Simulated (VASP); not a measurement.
# GaN (Cm) in VASP: single point with LDA

Aim: the single point of GaN with LDA.

All numbers are computed with VASP 6.6.1; they aren't measurements. Logs are shortened: lines on timing, memory, paths and dates and some standing lists are left out, and cuts for length are marked.

**1. The cell of the first run**

It takes space group Cm (No. 8, monoclinic). Conventional cell: a = 5.508 Å, b = 3.180 Å, c = 10.693 Å, α = 90.00°, β = 104.92°, γ = 90.00°. Within 2.6 Å of Ga (site symmetry m) lie 5 N at 1.95 to 2.51 Å. Within 2.6 Å of Ga (site symmetry m) lie 4 N at 1.94 to 1.95 Å. Ga (site symmetry m) has 4 N at 1.94 to 1.95 Å within 2.6 Å. Ga (site symmetry m) has 4 N at 1.94 to 1.95 Å within 2.6 Å. N (site symmetry m) has 5 Ga at 1.95 to 2.51 Å within 2.6 Å. Within 2.6 Å of N (site symmetry m) lie 4 Ga at 1.94 to 1.95 Å. N (site symmetry m) has 4 Ga at 1.94 to 1.95 Å within 2.6 Å. Within 2.6 Å of N (site symmetry m) lie 4 Ga at 1.94 to 1.95 Å.

**2. Single point, LDA**

File INCAR:

```
ALGO = Normal
EDIFF = 1E-6
ENCUT = 520
ISIF = 2
ISMEAR = 0
ISYM = 0
LASPH = T
LCHARG = F
LREAL = F
LWAVE = F
NBANDS = 46
NELM = 80
PREC = Accurate
SIGMA = 0.05
```

File KPOINTS:

```
k-points
0
Gamma
  10 10 3
```

File POSCAR:

```
GaN
1.0
   -3.1799996605      0.0000000000      0.0000000000
   -1.5899998302     -2.7539604900      0.0000000000
   -1.5899998302      0.0000000000     10.3320000000
Ga N
4 4
Direct
   -0.1197916667      0.3333333333      0.9062500000
    0.1302083333      0.3333333333      0.4062500000
    0.5885416667      0.6666666667      0.1562500000
    0.3385416667      0.6666666667      0.6562500000
    0.2864583333      0.3333333333      0.0937500000
    0.0364583333      0.3333333333      0.5937500000
    0.4947916667      0.6666666667      0.3437500000
    0.2447916667      0.6666666667      0.8437500000
```

Potentials or basis: VASP PAW LDA potentials, release 64 (Ga_d, N).

Command:

```sh
> cat potpaw_LDA.64/Ga_d/POTCAR potpaw_LDA.64/N/POTCAR > POTCAR
> mpirun -np 1 vasp_std > vasp.out
```

OUTCAR:

```text
EDIFF = 1E-6
   ENCUT = 520
   ISIF = 2
   ISMEAR = 0
   ISYM = 0
   LASPH = T
   LREAL = F
   NELM = 80
   PREC = Accurate

 ion  position               nearest neighbor table
   1  0.880  0.333  0.906-   8 1.95   8 1.95   8 1.95   3 2.74
   2  0.130  0.333  0.406-   6 1.94   7 1.95   7 1.95   7 1.95
   3  0.589  0.667  0.156-   7 1.94   5 1.95   5 1.95   5 1.95   1 2.74
   4  0.339  0.667  0.656-   8 1.94   6 1.95   6 1.95   6 1.95
   5  0.286  0.333  0.094-   3 1.95   3 1.95   3 1.95
   6  0.036  0.333  0.594-   2 1.94   4 1.95   4 1.95   4 1.95
   7  0.495  0.667  0.344-   3 1.94   2 1.95   2 1.95   2 1.95
   8  0.245  0.667  0.844-   4 1.94   1 1.95   1 1.95   1 1.95

IMPORTANT INFORMATION: All symmetrisations will be switched off!
NOSYMM: (Re-)initialisation of all symmetry stuff for point group C_1.

----------------------------------------------------------------------------------------

                                     Primitive cell

  volume of cell :      90.4835

  direct lattice vectors                    reciprocal lattice vectors
    -3.179999661  0.000000000  0.000000000    -0.314465442  0.181556708 -0.048393341
    -1.589999830 -2.753960490  0.000000000     0.000000000 -0.363113416  0.000000000
    -1.589999830  0.000000000 10.332000000     0.000000000  0.000000000  0.096786682

  length of vectors
     3.179999661  3.179999660 10.453627287     0.366323993  0.363113416  0.096786682

  position of ions in fractional coordinates (direct lattice)
     0.880208333  0.333333333  0.906250000
     0.130208333  0.333333333  0.406250000
     0.588541667  0.666666667  0.156250000
     0.338541667  0.666666667  0.656250000
     0.286458333  0.333333333  0.093750000
     0.036458333  0.333333333  0.593750000
     0.494791667  0.666666667  0.343750000
     0.244791667  0.666666667  0.843750000

  ion indices of the primitive-cell ions
   primitive index   ion index
                 1           1
                 2           2
                 3           3
                 4           4
                 5           5
                 6           6
                 7           7
                 8           8

----------------------------------------------------------------------------------------

 KPOINTS: k-points

Automatic generation of k-mesh.
 Grid dimensions read from file:
 generate k-points for:   10   10    3

 Generating k-lattice:

  Cartesian coordinates                     Fractional coordinates (reciprocal lattice)
    -0.031446544  0.018155671 -0.004839334     0.100000000 -0.000000000 -0.000000000
     0.000000000 -0.036311342  0.000000000     0.000000000  0.100000000  0.000000000
     0.000000000  0.000000000  0.032262227     0.000000000  0.000000000  0.333333333

  Length of vectors
     0.036632399  0.036311342  0.032262227

  Shift w.r.t. Gamma in fractional coordinates (k-lattice)
     0.000000000  0.000000000  0.000000000

 -----------------------------------------------------------------------------
|                                                                             |
|           W    W    AA    RRRRR   N    N  II  N    N   GGGG   !!!           |
|           W    W   A  A   R    R  NN   N  II  NN   N  G    G  !!!           |
|           W    W  A    A  R    R  N N  N  II  N N  N  G       !!!           |
|           W WW W  AAAAAA  RRRRR   N  N N  II  N  N N  G  GGG   !            |
|           WW  WW  A    A  R   R   N   NN  II  N   NN  G    G                |
|           W    W  A    A  R    R  N    N  II  N    N   GGGG   !!!           |
|                                                                             |
|     Your reciprocal lattice and k-lattice belong to different lattice       |
|     classes:                                                                |
|                                                                             |
|        The reciprocal lattice is body-centered orthorhombic,                |
|        whereas your k-lattice is base-centered monoclinic.                  |
|                                                                             |
|     Results are often still useful ...                                      |
|                                                                             |
 -----------------------------------------------------------------------------

 WARNING: IBZKPT: internal override: KBLOWUP is changed to .FALSE.
      ... skipping the blow-up phase ...

 Subroutine IBZKPT returns following result:
 ===========================================

 Found    152 irreducible k-points:

 Following reciprocal coordinates:
            Coordinates               Weight
  0.000000  0.000000  0.000000      1.000000
  0.100000 -0.000000  0.000000      2.000000
  0.200000 -0.000000  0.000000      2.000000
  0.300000 -0.000000 -0.000000      2.000000
  0.400000 -0.000000 -0.000000      2.000000
  0.500000 -0.000000 -0.000000      1.000000
[... 16 lines left out ...]
 -0.400000  0.200000  0.000000      2.000000
 -0.300000  0.200000  0.000000      2.000000
 [... further k-points ...]
   k-points           NKPTS =    152   k-points in BZ     NKDIM =    152   number of bands    NBANDS=     46
   number of dos      NEDOS =    301   number of ions     NIONS =      8
   total plane-waves  NPLWV =  46080
   dimension x,y,z NGX =    24 NGY =   24 NGZ =   80
   dimension x,y,z NGXF=    48 NGYF=   48 NGZF=  160
   ions per type =               4   4
   NGX,Y,Z   is equivalent  to a cutoff of  12.55, 12.55, 12.72 a.u.
   NGXF,Y,Z  is equivalent  to a cutoff of  25.09, 25.09, 25.45 a.u.
 SYSTEM =  unknown system
   PREC   = accura    normal or accurate (medium, high low for compatibility)
   ISTART =      0    job   : 0-new  1-cont  2-samecut
   ICHARG =      2    charge: 1-file 2-atom 10-const
   ISPIN  =      1    spin polarized calculation?
   LNONCOLLINEAR =      F non collinear calculations
   LSORBIT =      F    spin-orbit coupling
   LASPH  =      T    aspherical Exc in radial PAW
   ENCUT  =  520.0 eV  38.22 Ry    6.18 a.u.   5.91  5.91 19.44*2*pi/ulx,y,z
   NELM   =     80;   NELMIN=  2; NELMDL= -5     # of ELM steps
   EDIFF  = 0.1E-05   stopping-criterion for ELM
   LREAL  =      F    real-space projection
   EDIFFG = 0.1E-04   stopping-criterion for IOM
   NSW    =      0    number of steps for IOM
   IBRION =     -1    ionic relax: 0-MD 1-quasi-New 2-CG
   NFREE  =      0    steps in history (QN), initial steepest desc. (CG)
   ISIF   =      2    stress and relaxation
   ISYM   =      0    0-nonsym 1-usesym 2-fastsym
   POTIM  = 0.5000    time-step for ionic-motion
   TEBEG  =    0.0;   TEEND  =   0.0 temperature during run
   PSTRESS=    0.0 pullay stress
   NELECT =      72.0000    total number of electrons
   NUPDOWN=      -1.0000    fix difference up-down
   EMIN   =  10.00;   EMAX   =-10.00  energy-range for DOS
   EFERMI =   0.00;   METHOD = LEGACY
   ISMEAR =     0;   SIGMA  =   0.05  broadening in eV -4-tet -1-fermi 0-gaus
   EFERMI_NEDOS =   21; number of points for ismear=-14 and -15
   IALGO  =     38    algorithm
   IMIX   =      4    mixing-type and parameters
     AMIX     =   0.40;   BMIX     =  1.00
     AMIX_MAG =   1.60;   BMIX_MAG =  1.00
  volume/ion in A,a.u.               =      11.31        76.33
  Fermi-wavevector in a.u.,A,eV,Ry     =   1.517036  2.866783 31.312431  2.301399
  Thomas-Fermi vector in A             =   2.626346
   LORBIT       =      0    0 simple, 1 ext, 2 COOP (PROOUT), +10 PAW based schemes
   GGA     = CA    functional components
   LHFCALC =     F    Hartree Fock is set to
   AEXX    =    0.0000 exact exchange contribution
   IVDW    =     0    specifies the selected vdW correction
   LEPSILON=     F    determine dielectric tensor
   LRPA    =     F    only Hartree local field effects (RPA)
 non-spin polarized calculation
 Gauss-broadening in eV      SIGMA  =   0.05
  energy-cutoff  :      520.00
  volume of cell :       90.48
 maximum number of plane-waves:      2462
   NGX = 11   NGY = 11   NGZ = 39

 number of electron      71.9999994 magnetization

 Free energy of the ion-electron system (eV)
  ---------------------------------------------------
  ext. energy  EPLUGINS =         0.00000000
  ---------------------------------------------------
  free energy    TOTEN  =       -54.41967169 eV

  energy without entropy =      -54.41967169  energy(sigma->0) =      -54.41967169

 E-fermi :   5.7709     XC(G=0): -12.2097

 val. band max:        5.5044253334   @ k =   0.0000   0.0000   0.0000
 cond. band min:       6.6898568315   @ k =   0.0000   0.0000   0.0000
 fundamental gap:      1.1854314981
 Fermi energy:         5.7709338129

 k-point     1 :       0.0000    0.0000    0.0000
  band No.  band energies     occupation
      1     -10.7952      2.00000
      2     -10.2666      2.00000
      3     -10.0045      2.00000
      4      -9.5674      2.00000
      5      -8.8890      2.00000
      6      -8.8635      2.00000
[... 38 lines left out ...]
     45      14.8741      0.00000
     46      15.1060      0.00000

 k-point     2 :       0.1000   -0.0000    0.0000
  band No.  band energies     occupation
      1     -10.7007      2.00000
      2     -10.2112      2.00000
      3      -9.9474      2.00000
      4      -9.5367      2.00000
      5      -8.8878      2.00000
      6      -8.8658      2.00000
[... 38 lines left out ...]
     45      14.5206      0.00000
     46      15.0951      0.00000

 k-point     3 :       0.2000   -0.0000    0.0000
  band No.  band energies     occupation
      1     -10.4710      2.00000
      2     -10.0747      2.00000
      3      -9.8214      2.00000
      4      -9.4637      2.00000
      5      -8.8870      2.00000
      6      -8.8445      2.00000
[... 1018 lines left out ...]
     45      13.9081      0.00000
     46      14.2054      0.00000

 k-point    24 :      -0.3000    0.2000    0.0000
  band No.  band energies     occupation
      1     -10.1243      2.00000
      2      -9.7912      2.00000
      3      -9.6057      2.00000
      4      -9.3227      2.00000
      5      -8.8581      2.00000
      6      -8.7858      2.00000
[... 38 lines left out ...]
     45      13.6298      0.00000
     46      14.3968      0.00000

 [... further k-points ...]
[... 5 lines left out ...]
  --------------------------------------------------------------------------------------
  -------------------------------------------------------------------------------------
  Total       -6.2755903     -2.0371501      0.5179292      0.0000513      1.2223887     -0.0003828
  in kB     -111.1209606    -36.0715187      9.1708972      0.0009082     21.6446575     -0.0067779
  external PRESSURE =     -46.0071940 kB  Pullay stress =       0.0000000 kB

 VOLUME and BASIS-vectors are now :
 -----------------------------------------------------------------------------
  energy-cutoff  :      520.00
  volume of cell :       90.48
      direct lattice vectors                 reciprocal lattice vectors
    -3.179999661  0.000000000  0.000000000    -0.314465442  0.181556708 -0.048393341
    -1.589999830 -2.753960490  0.000000000     0.000000000 -0.363113416  0.000000000
    -1.589999830  0.000000000 10.332000000     0.000000000  0.000000000  0.096786682

 POSITION                                       TOTAL-FORCE (eV/Angst)
 -----------------------------------------------------------------------------------
     -4.77000     -0.91799      9.36338         0.000242      0.329131      0.090807
     -1.59000     -0.91799      4.19738         0.000232     -0.006930     -0.378304
     -3.18000     -1.83597      1.61438         0.000222     -0.522003      0.300999
     -3.18000     -1.83597      6.78038         0.000241     -0.084090     -0.425479
     -1.59000     -0.91799      0.96863        -0.000175      0.773398     -0.251747
     -1.59000     -0.91799      6.13463        -0.000243     -0.032101      0.308017
     -3.18000     -1.83597      3.55163        -0.000244      0.069754      0.419476
     -3.18000     -1.83597      8.71762        -0.000276     -0.527158     -0.063770
 -----------------------------------------------------------------------------------
    total drift:                                0.001064      0.000116      0.000810

  FREE ENERGIE OF THE ION-ELECTRON SYSTEM (eV)
  ---------------------------------------------------
  free  energy   TOTEN  =       -54.4196716861 eV

  energy  without entropy=      -54.4196716861  energy(sigma->0) =      -54.41967169
```

Wall time 14 min (1 thread of Intel Xeon 8259CL, shared host); peak memory 0.51 GiB.

Results:

```yaml
Free_energy: -54.4197 eV
Pressure: -4.6 GPa
Largest_force: 0.813 eV/Å
Band_gap_on_the_k_mesh: 1.19 eV, direct
```

Forces in eV/Å, atoms in the order of the input:
```
Ga   0.000  0.329  0.091
Ga   0.000 -0.007 -0.378
Ga   0.000 -0.522  0.301
Ga   0.000 -0.084 -0.425
N    0.000  0.773 -0.252
N    0.000 -0.032  0.308
N    0.000  0.070  0.419
N    0.000 -0.527 -0.064
```

Stress tensor (GPa, compression positive):
```
-11.11   0.00   0.00
  0.00  -3.61   2.16
  0.00   2.16   0.92
```

LDA gaps usually lie below the measured ones, often by a third to a half.
